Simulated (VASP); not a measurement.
Set up this calculation in VASP 6.6.1, as the native input.

- Task: relaxation of cell and atoms
- Functional: PBEsol
- Potentials or basis: VASP PAW PBE potentials, release 64 (Sr_sv, O)
- Cutoff: 600 eV
- k mesh: 6 × 6 × 6
- Occupations: gaussian, width 0.1 eV
- Spin: no spin polarisation
- Dipole correction: no
- Further INCAR settings: ALGO = Normal; EDIFF = 1e-07; IBRION = 2; EDIFFG = -0.01; NSW = 80; ISIF = 3

The structure of Sr2O lies in POSCAR:

```
Sr2O
1.0
    5.6525025723      0.0000000000      0.0000000000
    0.0000000000      5.6525025723      0.0000000000
    0.0000000000      0.0000000000      5.6525025723
Sr O
4 2
Direct
    0.2500000000      0.2500000000      0.2500000000
    0.2500000000      0.7500000000      0.7500000000
    0.7500000000      0.7500000000      0.2500000000
    0.7500000000      0.2500000000      0.7500000000
    0.0000000000      0.0000000000      0.0000000000
    0.5000000000      0.5000000000      0.5000000000
```

These files were run (other wordings do the same):

INCAR

```
SYSTEM = Sr2O
PREC     = Accurate       ! precision mode
ENCUT    = 600            ! plane-wave cutoff, eV
EDIFF    = 1E-7           ! SCF threshold, eV
ISMEAR   = 0              ! smearing method
SIGMA    = 0.1            ! smearing width, eV
LREAL    = .FALSE.        ! projectors in reciprocal space
LASPH    = .TRUE.         ! aspherical terms in the spheres
NELM     = 60             ! most SCF steps
ALGO     = Normal         ! electronic algorithm
ISIF     = 3              ! what is computed and relaxed
LWAVE    = .FALSE.        ! write WAVECAR
LCHARG   = .FALSE.        ! write CHGCAR
GGA      = PS             ! functional
IBRION   = 2              ! ionic algorithm
NSW      = 80             ! ionic steps
EDIFFG   = -0.01          ! ionic threshold
```

KPOINTS

```
Automatic mesh
0
G
  6 6 6
  0 0 0
```

Potentials or basis: VASP PAW PBE potentials, release 64 (Sr_sv, O).

Command:

```bash
$ cat potpaw_PBE.64/Sr_sv/POTCAR potpaw_PBE.64/O/POTCAR > POTCAR
$ mpirun -np 1 vasp_std > vasp.out
```

Results of the run:

| Property | Result |
| --- | --- |
| Relaxed volume | 30.43 Å³/atom |
| Relaxed cell | a = 5.673 Å, b = 5.673 Å, c = 5.673 Å, α = 90.00°, β = 90.00°, γ = 90.00° |
| Space group after relaxing (to 0.1 Å) | Pn-3m (No. 224) |
| Energy gained by relaxing | 0.4 meV/atom |
| Ionic steps | 2 |
| Pressure after relaxing | 0.0 GPa |
| Band gap on the k mesh | zero (bands 26 and 27 overlap by 1.04 eV) |

Caveat: the PAW data sets were made with another functional, which shifts forces and pressure a little.

Wall time 6.8 min on 1 thread of Intel Xeon 8259CL, on a shared host, peak memory 0.4 GiB.
